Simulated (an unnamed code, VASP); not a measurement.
SiC2: VASP beside the unnamed code

```xyz
6
Lattice="2.4568 0.0000 0.0000 0.0000 4.2256 0.0000 -0.6255 0.0000 9.5008" Properties=species:S:1:pos:R:3 pbc="T T T"
Si    1.2631    0.0000    8.8454
Si    1.8942    2.1128    0.6738
C     0.8912    0.6816    4.7464
C     2.1196    2.7945    4.7451
C     2.1196    1.4312    4.7451
C     0.8912    3.5440    4.7464
```

Change from the starting cell: the structure that the rattled cell fell into.

Alike in both runs: task relaxation of cell and atoms; functional PBE; k mesh 8 × 4 × 2; occupations gaussian, width 0.1 eV; no spin polarisation.

|  | VASP | unnamed code |
| --- | --- | --- |
| version | VASP 6.6.1 | unnamed code |
| potentials or method | VASP PAW PBE potentials, release 64 (Si, C) | scalar-relativistic, plane waves, PAW |
| plane-wave cutoff (eV) | 600 | 420 |
| valence electrons in the cell | 24 | 24 |

```tsv
	VASP	unnamed code	unnamed code less VASP
gap on the k mesh at the Fermi level, each at its own relaxed structure (eV)	none	none	-
relaxed volume (Å³/atom)	16.40	16.63	+0.231
relaxed length of the cell vector where the two differ most in proportion (Å)	9.481	9.614	+0.1331
```

A gap of «none» marks a metal or a gap that the smearing closes.

The k mesh is coarse, so the values compare programs but aren't converged.

How long it took:

- unnamed code: 13 s of wall time on 1 thread of an Intel Xeon 6975P-C (Granite Rapids), started by `dft run input.yaml --threads 1 --pin off --max-ram 2560MiB --backend cpu --events-out ev --progress --plain --runs-dir out`.

Each time is that of a single run on a host shared with other jobs, which can slow it. The unnamed code's time covers its whole relaxation, of 5 steps. The unnamed code was a development build.
